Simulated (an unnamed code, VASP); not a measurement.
# Two plane-wave programs on SnTe

The input POSCAR:

```
SnTe
1.0
    0.0000000000      3.1574370420      3.1574370420
    3.1574370420      0.0000000000      3.1574370420
    3.1574370420      3.1574370420      0.0000000000
Sn Te
1 1
Direct
    0.0000000000      0.0000000000      0.0000000000
    0.5000000000      0.5000000000      0.5000000000
```

The input INCAR.step1:

```
SYSTEM = SnTe
PREC = Accurate
ENCUT = 520
ISMEAR = -1
SIGMA = 0.02
LREAL = .FALSE.
LASPH = .TRUE.
NELM = 150
MAGMOM = 0 0 0 0 0 0
LSORBIT = .TRUE.
GGA_COMPAT = .FALSE.
NBANDS = 32
GGA = PE
ALGO = Normal
EDIFF = 1E-4
LWAVE = .TRUE.
LCHARG = .FALSE.
```

Contents of INCAR.step2:

```
SYSTEM = SnTe
PREC = Accurate
ENCUT = 520
EDIFF = 1E-7
ISMEAR = -1
SIGMA = 0.02
LREAL = .FALSE.
LASPH = .TRUE.
NELM = 150
ALGO = Normal
ISIF = 2
LWAVE = .FALSE.
LCHARG = .TRUE.
MAGMOM = 0 0 0 0 0 0
LORBIT = 11
LSORBIT = .TRUE.
GGA_COMPAT = .FALSE.
LORBMOM = .TRUE.
METAGGA = R2SCAN
LMIXTAU = .TRUE.
LVHAR = .TRUE.
NBANDS = 32
ISTART = 1
```

The input KPOINTS:

```
regular mesh
0
G
  8 8 8
  0 0 0
```

Input for the unnamed code:

```yaml
crystal:
  lattice:
    - [0.0, 3.157437042, 3.157437042]
    - [3.157437042, 0.0, 3.157437042]
    - [3.157437042, 3.157437042, 0.0]
  atoms:
    - { symbol: Sn, position: [0.0, 0.0, 0.0] }
    - { symbol: Te, position: [0.5, 0.5, 0.5] }
kpoints:
  mp_grid: { grid: [8, 8, 8] }
  band_path:
    path:
      - [0.0, 0.0, 0.0]
      - [0.5, 0.0, 0.5]
      - [0.625, 0.25, 0.625]
      - [0.375, 0.375, 0.75]
      - [0.5, 0.5, 0.5]
      - [0.5, 0.25, 0.75]
      - [-0.012044, -0.010579, 0.493245]
    npoints: 1
hamiltonian:
  xc: r2scan
scf:
  occupations: { method: fermi_dirac, width: 0.02 }
  n_extra_bands: 8
magnetization:
  noncollinear: true
  spin_orbit: true
output:
  forces: true
  stress: true
  eigenvalues: true
```

Change from the starting cell: hydrostatic strain -1.0%.

Alike in both runs: task single point; functional r2SCAN; k mesh 8 × 8 × 8; occupations fermi-dirac, width 0.02 eV; non-collinear spin, spin-orbit coupling.

|  | VASP | unnamed code |
| --- | --- | --- |
| version | VASP 6.6.1 | unnamed code |
| potentials or method | VASP PAW PBE potentials, release 64 (Sn_d, Te) | plane waves, PAW |
| plane-wave cutoff (eV) | 520 | 500 |
| valence electrons in the cell | 20 | 30 |

```tsv
	VASP	unnamed code	unnamed code less VASP
pressure (GPa)	1.2	1.2	-0.01
```

VASP's potentials were made for PBE, not for r2SCAN. VASP's potentials hold 20 valence electrons a cell and the unnamed code's 30, so a difference there can come from the potentials and not from the codes.

Time and hardware:

- unnamed code: 41 s of wall time on 1 NVIDIA H100 GPU, with 2 threads of an AMD EPYC 7R13 (Zen 3).

Each time is that of a single run on a host shared with other jobs, which can slow it. A time includes anything else that the run computed. The unnamed code was a development build.
